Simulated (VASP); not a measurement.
# AlSi16C16 (a cell with a defect) in VASP: further runs

The runs below take AlSi16C16 (a cell with a defect) through single point, with PBE.

Everything below comes from runs of VASP 6.6.1. Logs are shortened: lines on timing, memory, paths and dates and some standing lists are left out, and cuts for length are marked.

## 1. The cell of the first run

The cell holds a defect, 33 atoms: a = 6.188 Å, b = 6.188 Å, c = 10.129 Å, α = 90.00°, β = 90.00°, γ = 120.00°.

## 2. Single point, PBE

INCAR reads:

```
ALGO = Normal
EDIFF = 1E-6
ENCUT = 520
GGA = PE
GGA_COMPAT = False
ISIF = 2
ISMEAR = -1
LASPH = True
LCHARG = False
LREAL = Auto
LWAVE = False
NBANDS = 88
NELECT = 130.0
NELM = 120
PREC = Accurate
SIGMA = 0.01
```

KPOINTS reads:

```
k-points
0
Gamma
  1 1 1
```

POSCAR reads:

```
AlSi16C16
1.0
    6.1879230300      0.0000000600      0.0000000000
   -3.0939615600      5.3588985100      0.0000000000
    0.0000000000      0.0000000000     10.1287833600
Si C Al
16 16 1
Direct
    0.3327963069      0.1663145847      0.9528008110
    0.1652217220      0.3338533071      0.4351478202
    0.0186385616      0.0092505948      0.6774296336
    0.0061226886      0.0029715061      0.1895813082
    0.3247549753      0.6622971071      0.9552242018
    0.1652249679      0.8312114853      0.4351492024
   -0.0005786885      0.4996416698      0.6865934193
   -0.0005367310      0.4996480144      0.1992701323
    0.8367997971      0.1743175296      0.9552087014
    0.6678638845      0.3338497560      0.4351498935
    0.4898272680      0.0092517092      0.6774267704
    0.4961610081      0.0029532133      0.1895850599
    0.8367891796      0.6623278913      0.9552006057
    0.6661116459      0.8329743420      0.4335447648
    0.4898205115      0.4804311867      0.6774252895
    0.4961534525      0.4930236998      0.1895821968
    0.3327659801      0.1663117856      0.7470278247
    0.1650712529      0.3340484965      0.2507785891
    0.0004551155      0.0001464853      0.4961056843
    0.0001598025     -0.0000003732      0.0012045869
    0.3365920776      0.6682283632      0.7508501989
    0.1650791672      0.8308539491      0.2507798725
   -0.0005625097      0.4996407368      0.4999356606
   -0.0005605570      0.4996433493      0.0092216406
    0.8308533370      0.1624705056      0.7508501001
    0.6682485113      0.3340356151      0.2507798725
    0.4989300737      0.0001457333      0.4961047957
    0.4991128880     -0.0000177331      0.0011951090
    0.8308454009      0.6682453388      0.7508497052
    0.6661466495      0.8329842321      0.2463371869
    0.4989311601      0.4986224249      0.4961018339
    0.4991044947      0.4989603675      0.0011963925
   -0.3339281414     -0.1670255517      0.8210396752
```

Potentials or basis: VASP PAW PBE potentials, release 64 (Si, C, Al).

Run with:

```
cat potpaw_PBE.64/Si/POTCAR potpaw_PBE.64/C/POTCAR potpaw_PBE.64/Al/POTCAR > POTCAR
mpirun -np 1 vasp_gam > vasp.out
```

OUTCAR:

```text
EDIFF = 1E-6
   ENCUT = 520
   GGA = PE
   ISIF = 2
   ISMEAR = -1
   LASPH = True
   LREAL = Auto
   NELECT = 130.0
   NELM = 120
   PREC = Accurate

 ion  position               nearest neighbor table
   1  0.333  0.166  0.953-  20 1.85  32 1.85  28 1.85  17 2.08   4 2.97  16 2.97  12 2.97  13 3.09
                             5 3.09   9 3.09   9 3.09  13 3.09   5 3.09
   2  0.165  0.334  0.435-  18 1.87  19 1.89  31 1.89  23 1.89   8 2.98  15 3.01   3 3.01   4 3.05
                            16 3.06  10 3.08   6 3.08  14 3.09  14 3.09   7 3.11   6 3.11  10 3.11
   3  0.019  0.009  0.677-  17 1.83  19 1.84  25 1.98  29 1.98  33 2.38  15 2.92  11 2.92   2 3.01
                             6 3.01   7 3.10   7 3.10  14 3.11
   4  0.006  0.003  0.190-  22 1.88  18 1.88  20 1.91  30 1.91   1 2.97  13 2.99   9 2.99  16 3.03
                            12 3.03   6 3.05   2 3.05  14 3.07   8 3.10   8 3.10
   5  0.325  0.662  0.955-  24 1.83  28 1.87  32 1.87  21 2.07  33 2.28  12 2.99  16 2.99   9 3.02
                            13 3.02   8 3.02   1 3.09   1 3.09
   6  0.165  0.831  0.435-  22 1.87  27 1.89  19 1.89  23 1.89   8 2.98  11 3.01   3 3.01   4 3.05
                            12 3.06   2 3.08  10 3.08  14 3.09  14 3.09   7 3.11  10 3.11   2 3.11
   7  0.999  0.500  0.687-  23 1.89  21 1.92  25 1.92  29 1.92  11 3.10  15 3.10   3 3.10   3 3.10
                            15 3.10  11 3.10  10 3.11   6 3.11   2 3.11
   8  0.999  0.500  0.199-  22 1.85  18 1.85  26 1.85  24 1.92   2 2.98   6 2.98  10 2.98   5 3.02
                             9 3.02  13 3.03   4 3.10  16 3.10  12 3.10  12 3.10  16 3.10   4 3.10
   9  0.837  0.174  0.955-  24 1.83  20 1.87  28 1.87  25 2.07  33 2.28  12 2.99   4 2.99   5 3.02
                            13 3.02   8 3.02   1 3.09   1 3.09
  10  0.668  0.334  0.435-  26 1.87  31 1.89  27 1.89  23 1.89   8 2.98  11 3.01  15 3.01  16 3.05
                            12 3.05   2 3.08   6 3.08  14 3.09  14 3.09   7 3.11   6 3.11   2 3.11
  11  0.490  0.009  0.677-  17 1.83  27 1.84  21 1.98  25 1.98  33 2.38  15 2.92   3 2.92  10 3.01
                             6 3.01   7 3.10   7 3.10  14 3.11
  12  0.496  0.003  0.190-  22 1.88  26 1.88  28 1.91  30 1.91   1 2.97   5 2.99   9 2.99   4 3.03
                            16 3.03  10 3.05   6 3.06  14 3.07   8 3.10   8 3.10
  13  0.837  0.662  0.955-  24 1.83  20 1.87  32 1.87  29 2.07  33 2.28  16 2.99   4 2.99   5 3.02
                             9 3.02   8 3.03   1 3.09   1 3.09
  14  0.666  0.833  0.434-  30 1.90  19 1.90  31 1.90  27 1.90  12 3.07  16 3.07   4 3.07   2 3.09
                             6 3.09  10 3.09  10 3.09   6 3.09   2 3.09   3 3.11  15 3.11  11 3.11
  15  0.490  0.480  0.677-  17 1.82  31 1.84  21 1.98  29 1.98  33 2.38   3 2.92  11 2.92   2 3.01
                            10 3.01   7 3.10   7 3.10  14 3.11
  16  0.496  0.493  0.190-  18 1.88  26 1.88  32 1.91  30 1.91   1 2.97   5 2.99  13 2.99   4 3.03
[... 5 lines left out ...]
  21  0.337  0.668  0.751-  33 1.90   7 1.92  11 1.98  15 1.98   5 2.07
  22  0.165  0.831  0.251-   8 1.85   6 1.87   4 1.88  12 1.88
  23  0.999  0.500  0.500-   7 1.89   6 1.89   2 1.89  10 1.89
  24  0.999  0.500  0.009-   5 1.83   9 1.83  13 1.83   8 1.92
  25  0.831  0.162  0.751-  33 1.90   7 1.92   3 1.98  11 1.98   9 2.07
  26  0.668  0.334  0.251-   8 1.85  10 1.87  12 1.88  16 1.88
  27  0.499  0.000  0.496-  11 1.84  10 1.89   6 1.89  14 1.90
  28  0.499  1.000  0.001-   1 1.85   5 1.87   9 1.87  12 1.91  33 2.56
  29  0.831  0.668  0.751-  33 1.90   7 1.92   3 1.98  15 1.98  13 2.07
  30  0.666  0.833  0.246-  14 1.90  12 1.91  16 1.91   4 1.91
  31  0.499  0.499  0.496-  15 1.84  10 1.89   2 1.89  14 1.90
  32  0.499  0.499  0.001-   1 1.85   5 1.87  13 1.87  16 1.91  33 2.56
  33  0.666  0.833  0.821-  21 1.90  25 1.90  29 1.90   5 2.28   9 2.28  13 2.28  11 2.38  15 2.38
                             3 2.38  28 2.56  32 2.56  20 2.56

  LATTYP: Found a hexagonal cell.
 ALAT       =     6.1879230300
 C/A-ratio  =     1.6368631786

  Lattice vectors:

 A1 = (   6.1879230300,   0.0000000600,   0.0000000000)
 A2 = (  -3.0939615600,   5.3588985100,   0.0000000000)
 A3 = (   0.0000000000,   0.0000000000,  10.1287833600)

Analysis of symmetry for initial positions (statically):
=====================================================================
 Subroutine PRICEL returns:
 Original cell was already a primitive cell.

 Routine SETGRP: Setting up the symmetry group for a
 hexagonal supercell.

 Subroutine GETGRP returns: Found  1 space group operations
 (whereof  1 operations were pure point group operations)
 out of a pool of 24 trial point group operations.

The static configuration has the point symmetry C_1 .

Analysis of symmetry for dynamics (positions and initial velocities):
=====================================================================
 Subroutine PRICEL returns:
 Original cell was already a primitive cell.

 Routine SETGRP: Setting up the symmetry group for a
 hexagonal supercell.

 Subroutine GETGRP returns: Found  1 space group operations
 (whereof  1 operations were pure point group operations)
 out of a pool of 24 trial point group operations.

The dynamic configuration has the point symmetry C_1 .

[... 102 lines left out ...]
     0.000000000  0.000000000  0.098728541     0.000000000  0.000000000  1.000000000

  Length of vectors
     0.186605511  0.186605511  0.098728541

  Shift w.r.t. Gamma in fractional coordinates (k-lattice)
     0.000000000  0.000000000  0.000000000

 Subroutine IBZKPT returns following result:
 ===========================================

 Found      1 irreducible k-points:

 Following reciprocal coordinates:
            Coordinates               Weight
  0.000000  0.000000  0.000000      1.000000
   k-points           NKPTS =      1   k-points in BZ     NKDIM =      1   number of bands    NBANDS=     88
   number of dos      NEDOS =    301   number of ions     NIONS =     33
   total plane-waves  NPLWV = 184320
   dimension x,y,z NGX =    48 NGY =   48 NGZ =   80
   dimension x,y,z NGXF=    96 NGYF=   96 NGZF=  160
   ions per type =              16  16   1
   NGX,Y,Z   is equivalent  to a cutoff of  12.90, 12.90, 13.13 a.u.
   NGXF,Y,Z  is equivalent  to a cutoff of  25.79, 25.79, 26.26 a.u.
 SYSTEM =  unknown system
   PREC   = accura    normal or accurate (medium, high low for compatibility)
   ISTART =      0    job   : 0-new  1-cont  2-samecut
   ICHARG =      2    charge: 1-file 2-atom 10-const
   ISPIN  =      1    spin polarized calculation?
   LNONCOLLINEAR =      F non collinear calculations
   LSORBIT =      F    spin-orbit coupling
   LASPH  =      T    aspherical Exc in radial PAW
   ENCUT  =  520.0 eV  38.22 Ry    6.18 a.u.  11.51 11.51 18.83*2*pi/ulx,y,z
   NELM   =    120;   NELMIN=  2; NELMDL= -5     # of ELM steps
   EDIFF  = 0.1E-05   stopping-criterion for ELM
   LREAL  =      T    real-space projection
   EDIFFG = 0.1E-04   stopping-criterion for IOM
   NSW    =      0    number of steps for IOM
   IBRION =     -1    ionic relax: 0-MD 1-quasi-New 2-CG
   NFREE  =      0    steps in history (QN), initial steepest desc. (CG)
   ISIF   =      2    stress and relaxation
   ISYM   =      2    0-nonsym 1-usesym 2-fastsym
   POTIM  = 0.5000    time-step for ionic-motion
   TEBEG  =    0.0;   TEEND  =   0.0 temperature during run
   PSTRESS=    0.0 pullay stress
   NELECT =     130.0000    total number of electrons
   NUPDOWN=      -1.0000    fix difference up-down
   EMIN   =  10.00;   EMAX   =-10.00  energy-range for DOS
   EFERMI =   0.00;   METHOD = LEGACY
   ISMEAR =    -1;   SIGMA  =   0.01  broadening in eV -4-tet -1-fermi 0-gaus
   EFERMI_NEDOS =   21; number of points for ismear=-14 and -15
   IALGO  =     38    algorithm
   IMIX   =      4    mixing-type and parameters
     AMIX     =   0.40;   BMIX     =  1.00
     AMIX_MAG =   1.60;   BMIX_MAG =  1.00
  volume/ion in A,a.u.               =      10.18        68.68
  Fermi-wavevector in a.u.,A,eV,Ry     =   1.193063  2.254562 19.366523  1.423399
  Thomas-Fermi vector in A             =   2.329086
   LORBIT       =      0    0 simple, 1 ext, 2 COOP (PROOUT), +10 PAW based schemes
   GGA     = PE    functional components
   LHFCALC =     F    Hartree Fock is set to
   AEXX    =    0.0000 exact exchange contribution
   IVDW    =     0    specifies the selected vdW correction
   LEPSILON=     F    determine dielectric tensor
   LRPA    =     F    only Hartree local field effects (RPA)
 non-spin polarized calculation
  energy-cutoff  :      520.00
  volume of cell :      335.88
 maximum number of plane-waves:      4519
 NGX is ok and might be reduce to    48

 number of electron     129.9999999 magnetization

 Free energy of the ion-electron system (eV)
  ---------------------------------------------------
  ext. energy  EPLUGINS =         0.00000000
  ---------------------------------------------------
  free energy    TOTEN  =      -228.34092132 eV

  energy without entropy =     -228.34092132  energy(sigma->0) =     -228.34092132

 E-fermi :  10.0621     XC(G=0): -11.3523

 val. band max:        9.8468887221   @ k =   0.0000   0.0000   0.0000
 cond. band min:      10.2841249835   @ k =   0.0000   0.0000   0.0000
 fundamental gap:      0.4372362615
 Fermi energy:        10.0620709579

 k-point     1 :       0.0000    0.0000    0.0000
  band No.  band energies     occupation
      1      -7.1304      2.00000
      2      -5.8329      2.00000
      3      -5.7768      2.00000
      4      -3.7664      2.00000
      5      -3.7663      2.00000
      6      -3.5232      2.00000
[... 69 lines left out ...]
     76      12.7972      0.00000
     77      13.1313      0.00000
 [bands above 77 left out]

------------------------ aborting loop because EDIFF is reached ----------------------------------------

  FORCE on cell =-STRESS in cart. coord.  units (eV):
  Direction    XX          YY          ZZ          XY          YZ          ZX
  --------------------------------------------------------------------------------------
  -------------------------------------------------------------------------------------
  Total       22.3476423     22.3445283     -6.7242157      0.0028423      0.0047837      0.0098293
  in kB      106.6018086    106.5869547    -32.0755787      0.0135581      0.0228188      0.0468875
  external PRESSURE =      60.3710615 kB  Pullay stress =       0.0000000 kB

 VOLUME and BASIS-vectors are now :
 -----------------------------------------------------------------------------
  energy-cutoff  :      520.00
  volume of cell :      335.88
      direct lattice vectors                 reciprocal lattice vectors
     6.187923030  0.000000060  0.000000000     0.161605112  0.093302757  0.000000000
    -3.093961560  5.358898510  0.000000000    -0.000000002  0.186605511  0.000000000
     0.000000000  0.000000000 10.128783360     0.000000000  0.000000000  0.098728541

 POSITION                                       TOTAL-FORCE (eV/Angst)
 -----------------------------------------------------------------------------------
      1.54475      0.89126      9.65071        -0.001945     -0.000848     -0.006217
     -0.01055      1.78909      4.40752         0.005072     -0.003556      0.007403
      0.08671      0.04957      6.86154        -0.013922     -0.008614      0.014999
      0.02869      0.01592      1.92023        -0.007134     -0.003824     -0.003895
     -0.03956      3.54918      9.67526         0.003089      0.001951     -0.003048
     -1.54934      4.45438      4.40753        -0.000177      0.005453      0.007185
[... 25 lines left out ...]
      1.54466      2.67388      0.01212         0.001335      0.003255     -0.003202
      1.54441      4.46383      8.31613         0.000141     -0.001406     -0.000951
 -----------------------------------------------------------------------------------
    total drift:                                0.025644      0.017347      0.058620

  FREE ENERGIE OF THE ION-ELECTRON SYSTEM (eV)
  ---------------------------------------------------
  free  energy   TOTEN  =      -228.3409213170 eV

  energy  without entropy=     -228.3409213166  energy(sigma->0) =     -228.34092132
```

Wall time 2.9 min (1 thread of Intel Xeon 8259CL, shared host); peak memory 0.37 GiB.

Results:

* Free energy: -228.3409 eV
* Largest force: 0.022 eV/Å

Forces in eV/Å, atoms in the order of the input:
```
Si  -0.002 -0.001 -0.006
Si   0.005 -0.004  0.007
Si  -0.014 -0.009  0.015
Si  -0.007 -0.004 -0.004
Si   0.003  0.002 -0.003
Si   0.000  0.005  0.007
Si   0.001  0.001  0.006
Si   0.000  0.000 -0.002
Si  -0.001 -0.004 -0.001
Si  -0.006 -0.003  0.008
Si   0.013 -0.008  0.013
Si   0.004 -0.002 -0.004
Si  -0.004  0.001 -0.001
Si  -0.001 -0.001  0.003
Si  -0.001  0.016  0.014
Si   0.000  0.005 -0.003
C    0.003  0.002 -0.005
C    0.006 -0.005 -0.008
C    0.000  0.001  0.010
C    0.001  0.000 -0.002
C   -0.017 -0.011 -0.003
C   -0.002  0.007 -0.008
C    0.001  0.001 -0.016
C    0.000  0.000 -0.004
C   -0.004  0.020 -0.004
C   -0.008 -0.003 -0.004
C    0.002  0.001  0.002
C    0.003  0.001 -0.004
C    0.016 -0.013 -0.004
C    0.005  0.004 -0.001
C    0.002  0.002  0.003
C    0.001  0.003 -0.003
Al   0.000 -0.001 -0.001
```

Levels at points of the mesh, in eV from the Fermi level:
```tsv
k point	band 61	band 62	band 63	band 64	band 65	band 66	band 67	band 68	band 69	band 70
(0.00, 0.00, 0.00)	-2.19	-1.38	-1.37	-1.37	-0.22	0.22	0.22	0.45	0.70	0.70
```

Caveat: the k points lie up to 1.17 Å⁻¹ apart, too coarse for converged energies, forces and pressures; the cell carries a net charge on a neutralising background, which shifts energy and pressure; the cell is charged against a uniform background, so pressure and absolute levels hang on convention.

(Continued in part 2 of 2.)
